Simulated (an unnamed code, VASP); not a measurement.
## ZrO2 in VASP and in the unnamed code

Contents of POSCAR:

```
ZrO2
1.0
    3.6010285391      0.0000000000      0.0000000000
    0.0000000000      3.6010285391      0.0000000000
    0.0000000000      0.0000000000      5.4362462070
Zr O
2 4
Direct
    0.0000000000      0.0000000000      0.0000000000
    0.5000000000      0.5000000000      0.5000000000
    0.0000000000      0.5000000000      0.3149811094
    0.0000000000      0.5000000000      0.8149811094
    0.5000000000      0.0000000000      0.6850188906
    0.5000000000      0.0000000000      0.1850188906
```

The input INCAR.step1:

```
SYSTEM = ZrO2
PREC     = Accurate       ! precision mode
ENCUT    = 660            ! plane-wave cutoff, eV
ISMEAR   = 0              ! smearing method
SIGMA    = 0.01           ! smearing width, eV
LREAL    = .FALSE.        ! projectors in reciprocal space
LASPH    = .TRUE.         ! aspherical terms in the spheres
NELM     = 120            ! most SCF steps
NBANDS   = 33             ! bands
GGA      = PE             ! functional
ALGO     = Normal         ! electronic algorithm
EDIFF    = 1E-5           ! SCF threshold, eV
LWAVE    = .TRUE.         ! write WAVECAR
LCHARG   = .FALSE.        ! write CHGCAR
GGA_COMPAT= .FALSE.
```

The input INCAR.step2:

```
SYSTEM = ZrO2
PREC     = Accurate       ! precision mode
ENCUT    = 660            ! plane-wave cutoff, eV
EDIFF    = 1E-6           ! SCF threshold, eV
ISMEAR   = 0              ! smearing method
SIGMA    = 0.01           ! smearing width, eV
LREAL    = .FALSE.        ! projectors in reciprocal space
LASPH    = .TRUE.         ! aspherical terms in the spheres
NELM     = 120            ! most SCF steps
ALGO     = Normal         ! electronic algorithm
ISIF     = 2              ! what is computed and relaxed
LWAVE    = .FALSE.        ! write WAVECAR
LCHARG   = .FALSE.        ! write CHGCAR
METAGGA  = R2SCAN         ! meta-GGA
LMIXTAU  = .TRUE.       
NBANDS   = 33             ! bands
ISTART   = 1            
GGA_COMPAT= .FALSE.
```

KPOINTS

```
Automatic mesh
0
G
  8 8 6
  0 0 0
```

Input for the unnamed code:

```yaml
crystal:
  lattice:
    - [3.6010285391, 0.0, 0.0]
    - [0.0, 3.6010285391, 0.0]
    - [0.0, 0.0, 5.436246207]
  atoms:
    - { symbol: Zr, position: [0.0, 0.0, 0.0] }
    - { symbol: Zr, position: [0.5, 0.5, 0.5] }
    - { symbol: O, position: [0.0, 0.5, 0.3149811094] }
    - { symbol: O, position: [0.0, 0.5, 0.8149811094] }
    - { symbol: O, position: [0.5, 0.0, 0.6850188906] }
    - { symbol: O, position: [0.5, 0.0, 0.1850188906] }
kpoints:
  mp_grid: { grid: [8, 8, 6] }
  band_path:
    path:
      - [0.0, 0.0, 0.0]
      - [0.0, 0.5, 0.0]
      - [0.5, 0.5, 0.0]
      - [0.0, 0.0, 0.5]
      - [0.0, 0.5, 0.5]
      - [0.5, 0.5, 0.5]
    npoints: 1
hamiltonian:
  xc: r2scan
scf:
  occupations: { method: fixed }
  n_extra_bands: 5
output:
  forces: true
  stress: true
  eigenvalues: true
```

Change from the starting cell: uniaxial_z strain +4.0%.

Alike in both runs: task single point; functional r2SCAN; k mesh 8 × 8 × 6; no spin polarisation.

```csv
,VASP,unnamed code
version,VASP 6.6.1,unnamed code
potentials or method,"VASP PAW PBE potentials, release 64 (Zr_sv, O)","plane waves, PAW"
plane-wave cutoff (eV),660,500
occupations,"gaussian, width 0.01 eV",fixed
valence electrons in the cell,48,48
```

VASP gave:

- gap on the k mesh at the Fermi level (eV): 4.70
- pressure (GPa): -4.4
- traceless stress, the component that is largest in VASP (GPa): -5.06
- rms of the force components (eV/Å): 0.012

Question: Estimate the unnamed code's values.

Answer: gap on the k mesh at the Fermi level (eV): 4.71; pressure (GPa): -4.5; traceless stress, the component that is largest in VASP (GPa): -4.94; rms of the force components (eV/Å): 0.001.

VASP's potentials were made for PBE, not for r2SCAN. Atom by atom the forces differ by 0.014 eV/Å (rms over components).

How long it took:

|  | VASP | unnamed code |
| --- | --- | --- |
| wall time | not given | 6.2 s |
| run on | 1 core | 2 threads |
| processor | virtual AMD Turin | AMD EPYC 7R13 (Zen 3) |
| launch command | `mpirun -np 1 vasp_std > vasp.out` | `dft run input.yaml --threads 2 --pin off --max-ram 20275MiB --backend cpu --events-out ev --progress --plain --runs-dir out` |

Each time is that of a single run on a host shared with other jobs, which can slow it. A run may also have computed things that aren't shown. The unnamed code was a development build. These times show the scale of the cost.
